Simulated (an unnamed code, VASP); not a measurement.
**Two plane-wave programs on NaS3**

```xyz
4
Lattice="5.2161 0.0000 0.0000 -2.6080 4.5172 0.0000 0.0000 0.0000 4.8280" Properties=species:S:1:pos:R:3 pbc="T T T"
Na    0.0000    0.0000    2.4140
S     2.6080    0.0000    2.4140
S    -1.3040    2.2586    2.4140
S     1.3040    2.2586    2.4140
```

Alike in both runs: functional PBE; k mesh 6 × 6 × 4; occupations gaussian, width 0.1 eV; no spin polarisation.

The unnamed code relaxed the structure, and its values are those at the end. VASP's run is a single point on that final structure, the one shown.

|  | VASP | unnamed code |
| --- | --- | --- |
| version | VASP 6.6.1 | unnamed code |
| potentials or method | VASP PAW PBE potentials, release 64 (Na_pv, S) | scalar-relativistic, plane waves, PAW |
| plane-wave cutoff (eV) | 520 | 420 |
| valence electrons in the cell | 25 | 27 |

```tsv
	VASP	unnamed code	unnamed code less VASP
gap on the k mesh at the Fermi level (eV)	none	none	-
pressure (GPa)	0.0	0.0	+0.06
```

A gap of «none» marks a metal or a gap that the smearing closes. VASP's potentials hold 25 valence electrons a cell and the unnamed code's 27, so a difference there can come from the potentials and not from the codes.

How long it took:

- unnamed code: 11 s of wall time on 1 thread of an Arm Neoverse V2, started by `dft run input.yaml --threads 1 --pin off --max-ram 2048MiB --backend cpu --events-out ev --progress --plain --runs-dir out`.

Each time is that of a single run on a shared host, so it is rough. The unnamed code's time covers its whole relaxation, of 5 steps. The unnamed code was a development build. These times show the scale of the cost.
